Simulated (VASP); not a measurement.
# SrTiO3 (I4/mcm) in VASP: single point with PBEsol+U

Aim: the single point of SrTiO3 with PBEsol+U.

Program: VASP 6.6.1. These are calculated values, not measurements. Logs are shortened: lines on timing, memory, paths and dates and some standing lists are left out, and cuts for length are marked.

## 1. The cell of the first run

The structure is tetragonal, space group I4/mcm (No. 140). Conventional cell: a = 5.511 Å, b = 5.511 Å, c = 7.796 Å, α = 90.00°, β = 90.00°, γ = 90.00°. Sr (site symmetry -42m) has 12 O at 2.73 to 2.78 Å and 8 Ti at 3.38 Å within 3.6 Å. Within 2.6 Å of Ti (site symmetry 4/m) lie 6 O at 1.95 Å. Within 2.6 Å of O (site symmetry 422) lie 2 Ti at 1.95 Å. O (site symmetry m2m) has 2 Ti at 1.95 Å within 2.6 Å.

## 2. Single point, PBEsol+U

Contents of INCAR:

```
PREC = Accurate
ENCUT = 520
EDIFF = 1E-6
ISMEAR = 0
SIGMA = 0.05
LREAL = F
LASPH = T
NELM = 150
ALGO = Normal
ISIF = 2
LWAVE = F
LCHARG = F
LMAXMIX = 4
LDAU = T
LDAUTYPE = 2
LDAUL = -1 2 -1
LDAUU = 0 4 0
LDAUJ = 0 0 0
LDAUPRINT = 1
GGA = PS
NBANDS = 51
```

Contents of KPOINTS:

```
Automatic mesh
0
Gamma
  6 6 6
```

Contents of POSCAR:

```
SrTiO3
1.0
   -2.7555000000      2.7555000000      3.8980000000
    2.7555000000     -2.7555000000      3.8980000000
    2.7555000000      2.7555000000     -3.8980000000
Sr Ti O
2 2 6
Direct
    0.7500000000      0.2500000000      0.5000000000
    0.2500000000      0.7500000000      0.5000000000
    0.0000000000      0.0000000000      0.0000000000
    0.5000000000      0.5000000000      0.0000000000
    0.2500000000      0.2500000000      0.0000000000
    0.7500000000      0.7500000000      0.0000000000
    0.7451000000      0.2451000000      0.9902000000
    0.2451000000      0.2549000000      0.5000000000
    0.2549000000      0.7549000000      0.0098000000
    0.7549000000      0.7451000000      0.5000000000
```

Potentials or basis: VASP PAW PBE potentials, release 64 (Sr_sv, Ti_sv, O).

Started as:

```
$ cat potpaw_PBE.64/Sr_sv/POTCAR potpaw_PBE.64/Ti_sv/POTCAR potpaw_PBE.64/O/POTCAR > POTCAR
$ mpirun -np 1 vasp_std > vasp.out
```

OUTCAR:

```text
PREC = Accurate
   ENCUT = 520
   EDIFF = 1E-6
   ISMEAR = 0
   LREAL = F
   LASPH = T
   NELM = 150
   ISIF = 2
   GGA = PS

 ion  position               nearest neighbor table
   1  0.750  0.250  0.500-   8 2.73   9 2.73  10 2.73   7 2.73   5 2.76   6 2.76   6 2.76   5 2.76
                             7 2.78   9 2.78   8 2.78  10 2.78   4 3.38   3 3.38   4 3.38   4 3.38
   2  0.250  0.750  0.500-   7 2.73   8 2.73  10 2.73   9 2.73   5 2.76   6 2.76   5 2.76   6 2.76
                             9 2.78   8 2.78  10 2.78   7 2.78   4 3.38   3 3.38   4 3.38   3 3.38
   3  0.000  0.000  0.000-   7 1.95   8 1.95   9 1.95  10 1.95   5 1.95   6 1.95   1 3.38   2 3.38
                             1 3.38   1 3.38   2 3.38   2 3.38   1 3.38   2 3.38
   4  0.500  0.500  0.000-   7 1.95   9 1.95  10 1.95   8 1.95   5 1.95   6 1.95   1 3.38   2 3.38
                             2 3.38   1 3.38   2 3.38   1 3.38   2 3.38   1 3.38
   5  0.250  0.250  0.000-   3 1.95   4 1.95   1 2.76   2 2.76   2 2.76   1 2.76
   6  0.750  0.750  0.000-   3 1.95   4 1.95   1 2.76   2 2.76   1 2.76   2 2.76
   7  0.745  0.245  0.990-   3 1.95   4 1.95   2 2.73   1 2.73   1 2.78   2 2.78
   8  0.245  0.255  0.500-   4 1.95   3 1.95   1 2.73   2 2.73   1 2.78   2 2.78
   9  0.255  0.755  0.010-   3 1.95   4 1.95   1 2.73   2 2.73   2 2.78   1 2.78
  10  0.755  0.745  0.500-   3 1.95   4 1.95   1 2.73   2 2.73   1 2.78   2 2.78

  LATTYP: Found a body centered tetragonal cell.
 ALAT       =     5.5110000000
 C/A-ratio  =     1.4146252949

  Lattice vectors:

 A1 = (  -2.7555000000,   2.7555000000,   3.8980000000)
 A2 = (   2.7555000000,  -2.7555000000,   3.8980000000)
 A3 = (   2.7555000000,   2.7555000000,  -3.8980000000)

Analysis of symmetry for initial positions (statically):
=====================================================================
 Subroutine PRICEL returns:
 Original cell was already a primitive cell.

 Routine SETGRP: Setting up the symmetry group for a
 body centered tetragonal supercell.

 Subroutine GETGRP returns: Found 16 space group operations
 (whereof  8 operations were pure point group operations)
 out of a pool of 16 trial point group operations.

The static configuration has the point symmetry C_4h.
 The point group associated with its full space group is D_4h.

Analysis of symmetry for dynamics (positions and initial velocities):
=====================================================================
 Subroutine PRICEL returns:
 Original cell was already a primitive cell.

 Routine SETGRP: Setting up the symmetry group for a
 body centered tetragonal supercell.

 Subroutine GETGRP returns: Found 16 space group operations
 (whereof  8 operations were pure point group operations)
 out of a pool of 16 trial point group operations.

The dynamic configuration has the point symmetry C_4h.
 The point group associated with its full space group is D_4h.

 Subroutine INISYM returns: Found 16 space group operations
 (whereof  8 operations are pure point group operations),
 and found     1 'primitive' translations

----------------------------------------------------------------------------------------

                                     Primitive cell

  volume of cell :     118.3866

  direct lattice vectors                    reciprocal lattice vectors
    -2.755500000  2.755500000  3.898000000     0.000000000  0.181455271  0.128270908
     2.755500000 -2.755500000  3.898000000     0.181455271  0.000000000  0.128270908
     2.755500000  2.755500000 -3.898000000     0.181455271  0.181455271  0.000000000

  length of vectors
     5.511802291  5.511802291  5.511802291     0.222214854  0.222214854  0.256616506

  position of ions in fractional coordinates (direct lattice)
     0.750000000  0.250000000  0.500000000
     0.250000000  0.750000000  0.500000000
     0.000000000  0.000000000  0.000000000
     0.500000000  0.500000000  0.000000000
     0.250000000  0.250000000  0.000000000
     0.750000000  0.750000000  0.000000000
     0.745100000  0.245100000  0.990200000
     0.245100000  0.254900000  0.500000000
     0.254900000  0.754900000  0.009800000
     0.754900000  0.745100000  0.500000000

  ion indices of the primitive-cell ions
   primitive index   ion index
                 1           1
                 2           2
                 3           3
                 4           4
                 5           5
                 6           6
                 7           7
                 8           8
                 9           9
                10          10
[... 96 lines left out ...]
   LORBIT       =      0    0 simple, 1 ext, 2 COOP (PROOUT), +10 PAW based schemes
 LDA+U is selected, type is set to LDAUTYPE =  2
   angular momentum for each species LDAUL =    -1    2   -1
   U (eV)           for each species LDAUU =   0.0  4.0  0.0
   J (eV)           for each species LDAUJ =   0.0  0.0  0.0
   GGA     = PS    functional components
   LHFCALC =     F    Hartree Fock is set to
   AEXX    =    0.0000 exact exchange contribution
   IVDW    =     0    specifies the selected vdW correction
   LEPSILON=     F    determine dielectric tensor
   LRPA    =     F    only Hartree local field effects (RPA)
 non-spin polarized calculation
 Gauss-broadening in eV      SIGMA  =   0.05
  energy-cutoff  :      520.00
  volume of cell :      118.39
 maximum number of plane-waves:      3250
 NGX is ok and might be reduce to    42

atom =   3  type =  2  l = 2

 onsite density matrix

spin component  1

  0.2573 -0.0000  0.0000  0.0000  0.0052
 -0.0000  0.1057 -0.0000  0.0000  0.0000
  0.0000 -0.0000  0.2574 -0.0000 -0.0000
  0.0000  0.0000 -0.0000  0.1057 -0.0000
  0.0052  0.0000 -0.0000 -0.0000  0.1059

spin component  2

  0.2573 -0.0000  0.0000  0.0000  0.0052
 -0.0000  0.1057 -0.0000  0.0000  0.0000
  0.0000 -0.0000  0.2574 -0.0000 -0.0000
  0.0000  0.0000 -0.0000  0.1057 -0.0000
  0.0052  0.0000 -0.0000 -0.0000  0.1059

 occupancies and eigenvectors

  o =  0.1057  v =  0.0000 -0.1008 -0.0000  0.9949  0.0000  0.0000  0.0000  0.0000  0.0000  0.0000      0.0000  0.0000  0.0000  0.0000  0.0000  0.0000  0.0000  0.0000  0.0000  0.0000
  o =  0.1057  v =  0.0000  0.0000  0.0000  0.0000  0.0000  0.0000 -0.1008 -0.0000  0.9949  0.0000      0.0000  0.0000  0.0000  0.0000  0.0000  0.0000  0.0000  0.0000  0.0000  0.0000
  o =  0.1057  v =  0.0000  0.9949  0.0000  0.1008  0.0000  0.0000  0.0000  0.0000  0.0000  0.0000      0.0000  0.0000  0.0000  0.0000  0.0000  0.0000  0.0000  0.0000  0.0000  0.0000
  o =  0.1057  v =  0.0000  0.0000  0.0000  0.0000  0.0000  0.0000  0.9949  0.0000  0.1008  0.0000      0.0000  0.0000  0.0000  0.0000  0.0000  0.0000  0.0000  0.0000  0.0000  0.0000
  o =  0.1057  v =  0.0000  0.0000  0.0000  0.0000  0.0000  0.0342  0.0000 -0.0000 -0.0000 -0.9994      0.0000  0.0000  0.0000  0.0000  0.0000  0.0000  0.0000  0.0000  0.0000  0.0000
  o =  0.1057  v =  0.0342  0.0000 -0.0000 -0.0000 -0.9994  0.0000  0.0000  0.0000  0.0000  0.0000      0.0000  0.0000  0.0000  0.0000  0.0000  0.0000  0.0000  0.0000  0.0000  0.0000
  o =  0.2574  v =  0.0000  0.0000  0.0000  0.0000  0.0000  0.0000  0.0000 -1.0000 -0.0000  0.0000      0.0000  0.0000  0.0000  0.0000  0.0000  0.0000  0.0000  0.0000  0.0000  0.0000
  o =  0.2574  v =  0.0000  0.0000 -1.0000 -0.0000  0.0000  0.0000  0.0000  0.0000  0.0000  0.0000      0.0000  0.0000  0.0000  0.0000  0.0000  0.0000  0.0000  0.0000  0.0000  0.0000
  o =  0.2575  v = -0.9994  0.0000 -0.0000 -0.0000 -0.0342  0.0000  0.0000  0.0000  0.0000  0.0000      0.0000  0.0000  0.0000  0.0000  0.0000  0.0000  0.0000  0.0000  0.0000  0.0000
  o =  0.2575  v =  0.0000  0.0000  0.0000  0.0000  0.0000 -0.9994  0.0000 -0.0000 -0.0000 -0.0342      0.0000  0.0000  0.0000  0.0000  0.0000  0.0000  0.0000  0.0000  0.0000  0.0000

atom =   4  type =  2  l = 2

 onsite density matrix

spin component  1

  0.2573  0.0000  0.0000 -0.0000 -0.0052
  0.0000  0.1057 -0.0000  0.0000  0.0000
  0.0000 -0.0000  0.2574 -0.0000  0.0000
 -0.0000  0.0000 -0.0000  0.1057 -0.0000
 -0.0052  0.0000  0.0000 -0.0000  0.1059

spin component  2

  0.2573  0.0000  0.0000 -0.0000 -0.0052
  0.0000  0.1057 -0.0000  0.0000  0.0000
  0.0000 -0.0000  0.2574 -0.0000  0.0000
 -0.0000  0.0000 -0.0000  0.1057 -0.0000
 -0.0052  0.0000  0.0000 -0.0000  0.1059

 occupancies and eigenvectors

  o =  0.1057  v =  0.0000  0.9935  0.0000  0.1138  0.0000  0.0000  0.0000  0.0000  0.0000  0.0000      0.0000  0.0000  0.0000  0.0000  0.0000  0.0000  0.0000  0.0000  0.0000  0.0000
  o =  0.1057  v =  0.0000  0.0000  0.0000  0.0000  0.0000  0.0000  0.9935  0.0000  0.1138  0.0000      0.0000  0.0000  0.0000  0.0000  0.0000  0.0000  0.0000  0.0000  0.0000  0.0000
  o =  0.1057  v =  0.0000 -0.1138 -0.0000  0.9935 -0.0000  0.0000  0.0000  0.0000  0.0000  0.0000      0.0000  0.0000  0.0000  0.0000  0.0000  0.0000  0.0000  0.0000  0.0000  0.0000
  o =  0.1057  v =  0.0000  0.0000  0.0000  0.0000  0.0000  0.0000 -0.1138 -0.0000  0.9935 -0.0000      0.0000  0.0000  0.0000  0.0000  0.0000  0.0000  0.0000  0.0000  0.0000  0.0000
  o =  0.1057  v =  0.0000  0.0000  0.0000  0.0000  0.0000 -0.0342  0.0000  0.0000 -0.0000 -0.9994      0.0000  0.0000  0.0000  0.0000  0.0000  0.0000  0.0000  0.0000  0.0000  0.0000
  o =  0.1057  v = -0.0342  0.0000  0.0000 -0.0000 -0.9994  0.0000  0.0000  0.0000  0.0000  0.0000      0.0000  0.0000  0.0000  0.0000  0.0000  0.0000  0.0000  0.0000  0.0000  0.0000
  o =  0.2574  v =  0.0000  0.0000  0.0000  0.0000  0.0000  0.0000 -0.0000  1.0000  0.0000 -0.0000      0.0000  0.0000  0.0000  0.0000  0.0000  0.0000  0.0000  0.0000  0.0000  0.0000
  o =  0.2574  v =  0.0000 -0.0000  1.0000  0.0000 -0.0000  0.0000  0.0000  0.0000  0.0000  0.0000      0.0000  0.0000  0.0000  0.0000  0.0000  0.0000  0.0000  0.0000  0.0000  0.0000
  o =  0.2575  v = -0.9994  0.0000 -0.0000  0.0000  0.0342  0.0000  0.0000  0.0000  0.0000  0.0000      0.0000  0.0000  0.0000  0.0000  0.0000  0.0000  0.0000  0.0000  0.0000  0.0000
  o =  0.2575  v =  0.0000  0.0000  0.0000  0.0000  0.0000 -0.9994  0.0000 -0.0000  0.0000  0.0342      0.0000  0.0000  0.0000  0.0000  0.0000  0.0000  0.0000  0.0000  0.0000  0.0000

 number of electron      80.0000002 magnetization

 Free energy of the ion-electron system (eV)
  ---------------------------------------------------
  ext. energy  EPLUGINS =         0.00000000
  ---------------------------------------------------
  free energy    TOTEN  =       -78.49573285 eV

  energy without entropy =      -78.49573285  energy(sigma->0) =      -78.49573285

 E-fermi :   4.5715     XC(G=0): -11.5784

 val. band max:        4.2044214016   @ k =   0.0000   0.0000   0.0000
 cond. band min:       6.5408245313   @ k =   0.0000   0.0000   0.0000
 fundamental gap:      2.3364031297
 Fermi energy:         4.5714980118

 k-point     1 :       0.0000    0.0000    0.0000
  band No.  band energies     occupation
      1     -52.9870      2.00000
      2     -52.9826      2.00000
      3     -29.3642      2.00000
      4     -29.3642      2.00000
      5     -29.3642      2.00000
      6     -29.3046      2.00000
[... 1285 lines left out ...]
     50      10.6503      0.00000
     51      11.0150      0.00000

 [... further k-points ...]

------------------------ aborting loop because EDIFF is reached ----------------------------------------

  FORCE on cell =-STRESS in cart. coord.  units (eV):
  Direction    XX          YY          ZZ          XY          YZ          ZX
  --------------------------------------------------------------------------------------
  -------------------------------------------------------------------------------------
  Total        2.7988536      2.7988536      2.7881467      0.0000000      0.0000000     -0.0000000
  in kB       37.8780935     37.8780935     37.7331920      0.0000000      0.0000000     -0.0000000
  external PRESSURE =      37.8297930 kB  Pullay stress =       0.0000000 kB

 VOLUME and BASIS-vectors are now :
 -----------------------------------------------------------------------------
  energy-cutoff  :      520.00
  volume of cell :      118.39
      direct lattice vectors                 reciprocal lattice vectors
    -2.755500000  2.755500000  3.898000000     0.000000000  0.181455271  0.128270908
     2.755500000 -2.755500000  3.898000000     0.181455271  0.000000000  0.128270908
     2.755500000  2.755500000 -3.898000000     0.181455271  0.181455271  0.000000000

 POSITION                                       TOTAL-FORCE (eV/Angst)
 -----------------------------------------------------------------------------------
     -0.00000      2.75550      1.94900         0.000000      0.000000     -0.000000
      2.75550     -0.00000      1.94900         0.000000      0.000000     -0.000000
      0.00000      0.00000      0.00000         0.000000      0.000000     -0.000000
      0.00000      0.00000      3.89800         0.000000      0.000000     -0.000000
      0.00000      0.00000      1.94900         0.000000      0.000000     -0.000000
      0.00000      0.00000      5.84700         0.000000      0.000000     -0.000000
      1.35075      4.10625      0.00000        -0.018223     -0.018223      0.000000
      1.40475      1.35075      0.00000         0.018223     -0.018223      0.000000
      1.40475     -1.35075      3.89800         0.018223      0.018223     -0.000000
      1.35075      1.40475      3.89800        -0.018223      0.018223      0.000000
 -----------------------------------------------------------------------------------
    total drift:                               -0.000000      0.000000      0.000000

  FREE ENERGIE OF THE ION-ELECTRON SYSTEM (eV)
  ---------------------------------------------------
  free  energy   TOTEN  =       -78.4957328465 eV

  energy  without entropy=      -78.4957328465  energy(sigma->0) =      -78.49573285
```

Run time: 3.5 min. Hardware: 1 thread of Intel Xeon Platinum 8488C (Sapphire Rapids), shared host; peak memory 0.34 GiB.

What came out:

| Item | Value |
| --- | --- |
| Free energy | -78.4957 eV |
| Pressure | 3.8 GPa |
| Largest force | 0.026 eV/Å |
| Band gap on the k mesh | 2.34 eV |

Forces in eV/Å, atoms in the order of the input:
```
Sr   0.000  0.000  0.000
Sr   0.000  0.000  0.000
Ti   0.000  0.000  0.000
Ti   0.000  0.000  0.000
O    0.000  0.000  0.000
O    0.000  0.000  0.000
O   -0.018 -0.018  0.000
O    0.018 -0.018  0.000
O    0.018  0.018  0.000
O   -0.018  0.018  0.000
```

Levels at points of the mesh, in eV from the valence-band top:
```tsv
k point	band 38	band 39	band 40	band 41	band 42	band 43
(0.00, 0.00, 0.00)	-0.01	0.00	0.00	2.34	2.34	2.34
(0.50, 0.00, 0.00)	-0.94	-0.64	-0.64	3.85	3.85	3.87
(0.50, 0.50, 0.00)	-0.81	-0.81	-0.09	2.55	4.28	4.29
(0.50, 0.50, 0.50)	-0.81	-0.81	-0.10	2.55	4.27	4.27
```

Eigenvalues of the final occupation matrices:
| site | spin | trace | eigenvalues |
| --- | --- | --- | --- |
| site 3 d | 1 | 0.83 | 0.11 0.11 0.11 0.26 0.26 |
| site 3 d | 2 | 0.83 | 0.11 0.11 0.11 0.26 0.26 |
| site 4 d | 1 | 0.83 | 0.11 0.11 0.11 0.26 0.26 |
| site 4 d | 2 | 0.83 | 0.11 0.11 0.11 0.26 0.26 |

Caveat: the cell stands under pressure; the PAW data sets were made with another functional, which shifts forces and pressure a little. A k mesh can miss the band edges.
